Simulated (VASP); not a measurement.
# Hf3Ta2F: relaxation of cell and atoms with PBE

Hf3Ta2F:

```
Hf Ta F
1.0
     2.68678    1.55122    4.11092
    -2.68678    1.55122    4.11092
     0.00000   -3.10243    4.11092
Hf Ta F
3 2 1
Direct
  0.00000 0.50000 0.00000
  0.50000 0.00000 0.00000
  0.00000 0.00000 0.50000
  0.62723 0.62723 0.62723
  0.37277 0.37277 0.37277
  0.00000 0.00000 0.00000
```

The cell was generated, and may not be a known phase.

- Program: VASP 6.6.1
- Task: relaxation of cell and atoms
- Functional: PBE
- Potentials or basis: VASP PAW PBE potentials, release 64 (Hf_pv, Ta_pv, F)
- Cutoff: 600 eV
- k mesh: 6 × 6 × 6
- Occupations: gaussian, width 0.1 eV
- Spin: no spin polarisation
- Dipole correction: no
- Further INCAR settings: ALGO = Normal; EDIFF = 1e-06; IBRION = 2; EDIFFG = -0.04; NSW = 90; ISIF = 3

```
Relaxed volume                        : 18.81 Å³/atom
Relaxed cell                          : a = 4.929 Å, b = 4.929 Å, c = 4.929 Å, α = 78.01°, β = 78.01°, γ = 78.01°
Space group after relaxing (to 0.1 Å) : R-3m (No. 166)
Energy gained by relaxing             : 513.3 meV/atom
Ionic steps                           : 12
Pressure after relaxing               : -0.1 GPa
Largest force after relaxing          : 0.007 eV/Å
Band gap on the k mesh                : zero (an odd number of electrons rules out a gap without spin polarisation)
```

Forces in eV/Å, atoms in the order of the input:
```
Hf   0.000  0.000  0.000
Hf   0.000  0.000  0.000
Hf   0.000  0.000  0.000
Ta   0.000  0.000  0.007
Ta   0.000  0.000 -0.007
F    0.000  0.000  0.000
```

Stress tensor (GPa, compression positive):
```
-0.17  0.00  0.00
 0.00 -0.17  0.00
 0.00  0.00  0.01
```

Step by step:
```
step  energy change (eV)  largest force (eV/Å)  pressure (GPa)  volume (Å³)
   1              0.0000                0.8859           15.13       102.80
   2             -0.7262                1.4250          -12.02       128.39
   3             -0.9621                1.3479           -4.89       118.80
   4             -2.1228                0.9938           -4.43       117.25
   5             -2.7223                3.8695            1.12       113.45
   6             -2.8353                0.5231           -2.91       115.48
   7             -2.9122                1.3054           -2.01       114.88
   8             -2.9178                1.5518           -1.71       114.71
   9             -3.0405                0.5061            2.96       110.61
  10             -3.0545                0.7966            1.72       111.58
  11             -3.0466                0.7667           -2.03       114.48
  12             -3.0797                0.0070           -0.11       112.88
```

Final structure:
```
CELL_PARAMETERS angstrom
3.10241 1.79117 3.38566
-3.10241 1.79117 3.38566
0.00000 -3.58235 3.38566
ATOMIC_POSITIONS crystal
Hf 0.00000 0.50000 0.00000
Hf 0.50000 0.00000 0.00000
Hf 0.00000 0.00000 0.50000
Ta 0.61996 0.61996 0.61996
Ta 0.38004 0.38004 0.38004
F 0.00000 0.00000 0.00000
```

Levels at points of the mesh, in eV from the Fermi level:
```tsv
k point	band 26	band 27	band 28	band 29	band 30	band 31	band 32	band 33
(0.00, 0.00, 0.00)	-1.36	-1.36	-0.55	0.33	0.70	0.70	0.78	0.78
(0.50, 0.00, 0.00)	-1.65	-0.96	-0.57	-0.49	-0.30	0.37	1.18	1.22
(0.50, 0.50, 0.00)	-1.59	-1.30	-0.87	-0.50	0.35	0.46	0.58	0.83
(0.50, 0.50, 0.50)	-0.89	-0.37	-0.37	-0.12	-0.12	0.70	0.70	1.14
```

Wall time 20 min on 1 thread of Intel(R) Xeon(R) Platinum 8259CL CPU @ 2.50GHz (Skylake/Cascade Lake), with other jobs on the host, peak memory 0.36 GiB.

Caveat: spin-orbit coupling is left out, which moves the levels of the heavy elements.
